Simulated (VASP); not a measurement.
# W (I4/mmm) in VASP: notebook

W is run at these levels: LDA; tasks: single point.

Program: VASP 6.6.1. These are calculated values, not measurements. Logs are shortened: lines on timing, memory, paths and dates and some standing lists are left out, and cuts for length are marked.

## 1. The cell of the first run

It takes space group I4/mmm (No. 139, tetragonal). The conventional cell has a = 2.888 Å, b = 2.888 Å, c = 3.879 Å, α = 90.00°, β = 90.00°, γ = 90.00°. Within 3.7 Å of W (site symmetry 4/mmm) lie 12 W at 2.82 to 2.89 Å.

## 2. Single point, LDA (16.18 Å³/atom)

INCAR reads:

```
ALGO = Fast ; EDIFF = 1E-6
ENCUT = 520 ; GGA = CA
ISIF = 2 ; ISMEAR = 0
LASPH = True ; LCHARG = True
LELF = True ; LREAL = False
LVHAR = True ; LWAVE = False
NBANDS = 13 ; NELM = 100
PREC = Accurate ; SIGMA = 0.15
```

KPOINTS reads:

```
k-points
0
Gamma
  22 22 22
```

POSCAR reads:

```
W
1.0
    0.0000000000      2.0421916902      1.9396736674
    2.0421916902      0.0000000000      1.9396736674
    2.0421916902      2.0421916902      0.0000000000
W
1
Direct
    0.0000000000      0.0000000000      0.0000000000
```

Potentials or basis: VASP PAW LDA potentials, release 64 (W_sv).

The run is started by

```
$ cat potpaw_LDA.64/W_sv/POTCAR > POTCAR
$ mpirun -np 1 vasp_std > vasp.out
```

OUTCAR:

```text
EDIFF = 1E-6
   ENCUT = 520
   GGA = CA
   ISIF = 2
   ISMEAR = 0
   LASPH = True
   LREAL = False
   NELM = 100
   PREC = Accurate

 ion  position               nearest neighbor table
   1  0.000  0.000  0.000-

  LATTYP: Found a body centered tetragonal cell.
 ALAT       =     2.8880951852
 C/A-ratio  =     1.3432200416

  Lattice vectors:

 A1 = (   0.0000000000,  -2.0421916902,  -1.9396736674)
 A2 = (   0.0000000000,   2.0421916902,  -1.9396736674)
 A3 = (   2.0421916902,   0.0000000000,   1.9396736674)

Analysis of symmetry for initial positions (statically):
=====================================================================
 Subroutine PRICEL returns:
 Original cell was already a primitive cell.

 Routine SETGRP: Setting up the symmetry group for a
 body centered tetragonal supercell.

 Subroutine GETGRP returns: Found 16 space group operations
 (whereof 16 operations were pure point group operations)
 out of a pool of 16 trial point group operations.

The static configuration has the point symmetry D_4h.

Analysis of symmetry for dynamics (positions and initial velocities):
=====================================================================
 Subroutine PRICEL returns:
 Original cell was already a primitive cell.

 Routine SETGRP: Setting up the symmetry group for a
 body centered tetragonal supercell.

 Subroutine GETGRP returns: Found 16 space group operations
 (whereof 16 operations were pure point group operations)
 out of a pool of 16 trial point group operations.

The dynamic configuration has the point symmetry D_4h.

 Subroutine INISYM returns: Found 16 space group operations
 (whereof 16 operations are pure point group operations),
 and found     1 'primitive' translations

----------------------------------------------------------------------------------------

                                     Primitive cell

  volume of cell :      16.1790

  direct lattice vectors                    reciprocal lattice vectors
     0.000000000  2.042191690  1.939673667    -0.244834999  0.244834999  0.257775320
     2.042191690  0.000000000  1.939673667     0.244834999 -0.244834999  0.257775320
     2.042191690  2.042191690  0.000000000     0.244834999  0.244834999 -0.257775320

  length of vectors
     2.816537029  2.816537029  2.888095185     0.431667081  0.431667081  0.431667081

  position of ions in fractional coordinates (direct lattice)
     0.000000000  0.000000000  0.000000000

  ion indices of the primitive-cell ions
   primitive index   ion index
                 1           1

----------------------------------------------------------------------------------------

 KPOINTS: k-points

Automatic generation of k-mesh.
 Grid dimensions read from file:
 generate k-points for:   22   22   22

 Generating k-lattice:

  Cartesian coordinates                     Fractional coordinates (reciprocal lattice)
    -0.011128864  0.011128864  0.011717060     0.045454545 -0.000000000  0.000000000
     0.011128864 -0.011128864  0.011717060    -0.000000000  0.045454545  0.000000000
     0.011128864  0.011128864 -0.011717060     0.000000000  0.000000000  0.045454545

  Length of vectors
     0.019621231  0.019621231  0.019621231

  Shift w.r.t. Gamma in fractional coordinates (k-lattice)
     0.000000000  0.000000000  0.000000000

 Subroutine IBZKPT returns following result:
 ===========================================

 Found    834 irreducible k-points:

 Following reciprocal coordinates:
            Coordinates               Weight
  0.000000  0.000000  0.000000      1.000000
  0.045455 -0.000000  0.000000      8.000000
  0.090909 -0.000000  0.000000      8.000000
  0.136364 -0.000000  0.000000      8.000000
  0.181818 -0.000000  0.000000      8.000000
  0.227273 -0.000000  0.000000      8.000000
[... 16 lines left out ...]
  0.500000  0.045455  0.000000      8.000000
 -0.454545  0.045455  0.000000      8.000000
 [... further k-points ...]
   k-points           NKPTS =    834   k-points in BZ     NKDIM =    834   number of bands    NBANDS=     13
   number of dos      NEDOS =    301   number of ions     NIONS =      1
   total plane-waves  NPLWV =  13824
   dimension x,y,z NGX =    24 NGY =   24 NGZ =   24
   dimension x,y,z NGXF=    48 NGYF=   48 NGZF=   48
   ions per type =               1
   NGX,Y,Z   is equivalent  to a cutoff of  14.17, 14.17, 13.81 a.u.
   NGXF,Y,Z  is equivalent  to a cutoff of  28.33, 28.33, 27.63 a.u.
 SYSTEM =  unknown system
   PREC   = accura    normal or accurate (medium, high low for compatibility)
   ISTART =      0    job   : 0-new  1-cont  2-samecut
   ICHARG =      2    charge: 1-file 2-atom 10-const
   ISPIN  =      1    spin polarized calculation?
   LNONCOLLINEAR =      F non collinear calculations
   LSORBIT =      F    spin-orbit coupling
   LASPH  =      T    aspherical Exc in radial PAW
   ENCUT  =  520.0 eV  38.22 Ry    6.18 a.u.   5.24  5.24  5.37*2*pi/ulx,y,z
   NELM   =    100;   NELMIN=  2; NELMDL= -5     # of ELM steps
   EDIFF  = 0.1E-05   stopping-criterion for ELM
   LREAL  =      F    real-space projection
   EDIFFG = 0.1E-04   stopping-criterion for IOM
   NSW    =      0    number of steps for IOM
   IBRION =     -1    ionic relax: 0-MD 1-quasi-New 2-CG
   NFREE  =      0    steps in history (QN), initial steepest desc. (CG)
   ISIF   =      2    stress and relaxation
   ISYM   =      2    0-nonsym 1-usesym 2-fastsym
   POTIM  = 0.5000    time-step for ionic-motion
   TEBEG  =    0.0;   TEEND  =   0.0 temperature during run
   PSTRESS=    0.0 pullay stress
   NELECT =      14.0000    total number of electrons
   NUPDOWN=      -1.0000    fix difference up-down
   EMIN   =  10.00;   EMAX   =-10.00  energy-range for DOS
   EFERMI =   0.00;   METHOD = LEGACY
   ISMEAR =     0;   SIGMA  =   0.15  broadening in eV -4-tet -1-fermi 0-gaus
   EFERMI_NEDOS =   21; number of points for ismear=-14 and -15
   IALGO  =     68    algorithm
   IMIX   =      4    mixing-type and parameters
     AMIX     =   0.40;   BMIX     =  1.00
     AMIX_MAG =   1.60;   BMIX_MAG =  1.00
  volume/ion in A,a.u.               =      16.18       109.18
  Fermi-wavevector in a.u.,A,eV,Ry     =   1.560032  2.948034 33.112513  2.433701
  Thomas-Fermi vector in A             =   2.663304
   LORBIT       =      0    0 simple, 1 ext, 2 COOP (PROOUT), +10 PAW based schemes
   GGA     = CA    functional components
   LHFCALC =     F    Hartree Fock is set to
   AEXX    =    0.0000 exact exchange contribution
   IVDW    =     0    specifies the selected vdW correction
   LEPSILON=     F    determine dielectric tensor
   LRPA    =     F    only Hartree local field effects (RPA)
 non-spin polarized calculation
 RMM-DIIS sequential band-by-band and
 Gauss-broadening in eV      SIGMA  =   0.15
  energy-cutoff  :      520.00
  volume of cell :       16.18
 maximum number of plane-waves:       449
 NGX is ok and might be reduce to    24

 number of electron      14.0000000 magnetization

 Free energy of the ion-electron system (eV)
  ---------------------------------------------------
  ext. energy  EPLUGINS =         0.00000000
  ---------------------------------------------------
  free energy    TOTEN  =       -13.63597276 eV

  energy without entropy =      -13.62315740  energy(sigma->0) =      -13.62956508

 E-fermi :  10.6255     XC(G=0): -13.7047

 val. band max:       10.6246840610   @ k =   0.2727   0.0909   0.0000
 cond. band min:      10.6307642189   @ k =  -0.0909   0.0455   0.0000
 fundamental gap:      0.0060801579
 Fermi energy:        10.6255252068

 k-point     1 :       0.0000    0.0000    0.0000
  band No.  band energies     occupation
      1     -62.6542      2.00000
      2     -26.5216      2.00000
      3     -26.5216      2.00000
      4     -26.4882      2.00000
      5       1.5784      2.00000
      6       9.7487      2.00000
      7       9.7487      2.00000
      8      10.4080      1.95976
      9      12.5905      0.00000
     10      13.5484      0.00000
     11      23.4871      0.00000
     12      28.1054      0.00000
     13      28.1054      0.00000

 k-point     2 :       0.0455   -0.0000    0.0000
  band No.  band energies     occupation
      1     -62.6519      2.00000
      2     -26.5425      2.00000
      3     -26.5259      2.00000
      4     -26.4966      2.00000
      5       1.6719      2.00000
      6       9.7205      2.00000
      7       9.7919      2.00000
      8      10.4072      1.96043
      9      12.5592      0.00000
     10      13.4982      0.00000
     11      23.6754      0.00000
     12      27.9258      0.00000
     13      28.2748      0.00000

 k-point     3 :       0.0909   -0.0000    0.0000
  band No.  band energies     occupation
      1     -62.6450      2.00000
      2     -26.6158      2.00000
      3     -26.5384      2.00000
      4     -26.5080      2.00000
      5       1.9454      2.00000
      6       9.6041      2.00000
      7       9.9072      2.00000
      8      10.4491      1.90375
      9      12.4880      0.00000
     10      13.3673      0.00000
     11      24.2023      0.00000
     12      27.2842      0.00000
     13      28.7719      0.00000
[... 305 lines left out ...]
 k-point    23 :       0.5000    0.0455    0.0000
  band No.  band energies     occupation
      1     -62.5356      2.00000
      2     -27.7272      2.00000
      3     -26.7355      2.00000
      4     -26.6373      2.00000
      5       4.9855      2.00000
      6       9.4076      2.00000
      7       9.9550      2.00000
      8      11.2550      0.00000
      9      15.5447      0.00000
     10      15.9029      0.00000
     11      21.0346      0.00000
     12      23.3171      0.00000
     13      29.0791      0.00000

 k-point    24 :      -0.4545    0.0455    0.0000
  band No.  band energies     occupation
      1     -62.5367      2.00000
      2     -27.7164      2.00000
      3     -26.7293      2.00000
      4     -26.6414      2.00000
      5       4.9841      2.00000
      6       9.4112      2.00000
      7       9.9428      2.00000
      8      11.2171      0.00000
      9      15.6045      0.00000
     10      15.6850      0.00000
     11      21.1241      0.00000
     12      23.3810      0.00000
     13      29.4285      0.00000

 [... further k-points ...]

------------------------ aborting loop because EDIFF is reached ----------------------------------------

  FORCE on cell =-STRESS in cart. coord.  units (eV):
  Direction    XX          YY          ZZ          XY          YZ          ZX
  --------------------------------------------------------------------------------------
  -------------------------------------------------------------------------------------
  Total       -0.2814261     -0.2814261     -1.7943320      0.0000000     -0.0000000     -0.0000000
  in kB      -27.8691166    -27.8691166   -177.6894736      0.0000000     -0.0000000     -0.0000000
  external PRESSURE =     -77.8092356 kB  Pullay stress =       0.0000000 kB

 VOLUME and BASIS-vectors are now :
 -----------------------------------------------------------------------------
  energy-cutoff  :      520.00
  volume of cell :       16.18
      direct lattice vectors                 reciprocal lattice vectors
     0.000000000  2.042191690  1.939673667    -0.244834999  0.244834999  0.257775320
     2.042191690  0.000000000  1.939673667     0.244834999 -0.244834999  0.257775320
     2.042191690  2.042191690  0.000000000     0.244834999  0.244834999 -0.257775320

 POSITION                                       TOTAL-FORCE (eV/Angst)
 -----------------------------------------------------------------------------------
      0.00000      0.00000      0.00000        -0.000000      0.000000     -0.000000
 -----------------------------------------------------------------------------------
    total drift:                               -0.000000      0.000000      0.000000

  FREE ENERGIE OF THE ION-ELECTRON SYSTEM (eV)
  ---------------------------------------------------
  free  energy   TOTEN  =       -13.6359727605 eV

  energy  without entropy=      -13.6231573951  energy(sigma->0) =      -13.62956508
```

Wall time 1.7 min (1 thread of Intel Xeon Platinum 8488C (Sapphire Rapids), shared host); peak memory 0.27 GiB.

What came out:

| Item | Value |
| --- | --- |
| Free energy | -13.6360 eV |
| Pressure | -7.8 GPa |
| Band gap on the k mesh | zero (bands 7 and 8 overlap by 4.49 eV) |

Levels at points of the mesh, in eV from the Fermi level:
| k point | band 5 | band 6 | band 7 | band 8 | band 9 | band 10 |
| --- | --- | --- | --- | --- | --- | --- |
| (0.00, 0.00, 0.00) | -9.05 | -0.88 | -0.88 | -0.22 | 1.96 | 2.92 |
| (0.50, 0.00, 0.00) | -5.72 | -1.30 | -0.51 | 0.77 | 4.77 | 5.27 |
| (0.50, 0.50, 0.00) | -5.62 | -4.78 | 3.91 | 4.94 | 5.81 | 5.81 |
| (0.50, 0.00, 0.50) | -5.67 | -4.61 | 2.86 | 4.92 | 5.37 | 6.14 |

Caveat: the stress differs along the axes, from -18 to -3 GPa; spin-orbit coupling is left out, which moves the levels of the heavy elements.

## 3. Single point, LDA (16.18 Å³/atom)

INCAR reads:

```
PREC = Accurate ; ENCUT = 520
EDIFF = 1E-7 ; ISMEAR = 0
SIGMA = 0.15 ; LREAL = F
LASPH = T ; NELM = 80
ALGO = Fast ; ISIF = 2
LWAVE = F ; LCHARG = F
NBANDS = 13
```

KPOINTS reads:

```
Automatic mesh
0
Gamma
  22 22 22
```

POSCAR reads:

```
W
1.0
    0.0000000000      1.9067054493      2.2251252593
    1.9067054493      0.0000000000      2.2251252593
    1.9067054493      1.9067054493      0.0000000000
W
1
Direct
    0.0000000000      0.0000000000      0.0000000000
```

Potentials or basis: VASP PAW LDA potentials, release 64 (W_sv).

The run is started by

```
$ cat potpaw_LDA.64/W_sv/POTCAR > POTCAR
$ mpirun -np 1 vasp_std > vasp.out
```

It took 1.7 min on 1 thread of Intel Xeon Platinum 8488C (Sapphire Rapids), shared host; peak memory 0.26 GiB.

The run converged. Its results:

```yaml
Free_energy: -13.6999 eV
Pressure: -7.0 GPa
Band_gap_on_the_k_mesh: zero (bands 7 and 8 overlap by 4.64 eV)
```

Stress tensor (GPa, compression positive):
```
-8.55  0.00  0.00
 0.00 -8.55  0.00
 0.00  0.00 -3.85
```

Levels at points of the mesh, in eV from the Fermi level:
| k point | band 4 | band 5 | band 6 | band 7 | band 8 | band 9 | band 10 | band 11 |
| --- | --- | --- | --- | --- | --- | --- | --- | --- |
| (0.00, 0.00, 0.00) | -37.37 | -9.31 | -2.29 | -0.05 | -0.05 | 0.32 | 3.69 | 12.91 |
| (0.50, 0.00, 0.00) | -37.40 | -5.98 | -2.21 | -0.04 | 0.56 | 4.19 | 5.06 | 10.50 |
| (0.50, 0.50, 0.00) | -37.62 | -6.04 | -4.78 | 1.05 | 5.03 | 5.27 | 5.27 | 10.48 |
| (0.50, 0.00, 0.50) | -37.85 | -5.91 | -4.89 | 3.98 | 4.01 | 4.05 | 6.89 | 9.89 |

Caveat: the cell stands under tension; spin-orbit coupling is left out, which moves the levels of the heavy elements.

## 4. Single point, LDA (16.18 Å³/atom)

INCAR reads:

```
SYSTEM = W
PREC = Accurate
ENCUT = 520
EDIFF = 1E-6
ISMEAR = 0
SIGMA = 0.15
LREAL = .FALSE.
LASPH = .TRUE.
NELM = 60
ALGO = Fast
ISIF = 2
LWAVE = .FALSE.
LCHARG = .FALSE.
GGA = CA
NBANDS = 13
```

KPOINTS reads:

```
Automatic mesh
0
G
  22 22 22
  0 0 0
```

POSCAR reads:

```
W
1.0
    0.0000000000      2.1134753107      1.8110369938
    2.1134753107      0.0000000000      1.8110369938
    2.1134753107      2.1134753107      0.0000000000
W
1
Direct
    0.0000000000      0.0000000000      0.0000000000
```

The run is started by

```
$ cat potpaw_LDA.64/W_sv/POTCAR > POTCAR
$ mpirun -np 1 vasp_std > vasp.out
```

Run time: 1.8 min. Hardware: 1 thread of Intel Xeon Platinum 8488C (Sapphire Rapids), shared host; peak memory 0.27 GiB.

Results (log left out):

* Free energy: -13.8049 eV
* Pressure: -9.3 GPa
* Band gap on the k mesh: zero (bands 7 and 8 overlap by 5.56 eV)

Stress tensor (GPa, compression positive):
```
  0.73   0.00   0.00
  0.00   0.73   0.00
  0.00   0.00 -29.23
```

Levels at points of the mesh, in eV from the Fermi level:
```
           k point  band 4  band 5  band 6  band 7  band 8  band 9  band 10  band 11
(0.00, 0.00, 0.00)  -37.47   -9.34   -1.43   -1.43    0.45    0.64     3.04    12.92
(0.50, 0.00, 0.00)  -37.52   -6.03   -2.33    0.13    0.54    3.84     5.45    10.33
(0.50, 0.50, 0.00)  -38.14   -5.84   -5.27    4.68    5.11    5.42     5.42    10.05
(0.50, 0.00, 0.50)  -37.68   -6.00   -4.62    1.93    4.06    4.29     6.18    11.32
```

Caveat: the stress differs along the axes, from -29 to 1 GPa; spin-orbit coupling is left out, which moves the levels of the heavy elements.

(Continued in part 2 of 2.)

The gap in the log of VASP goes by the Fermi energy; the results here count the filled bands.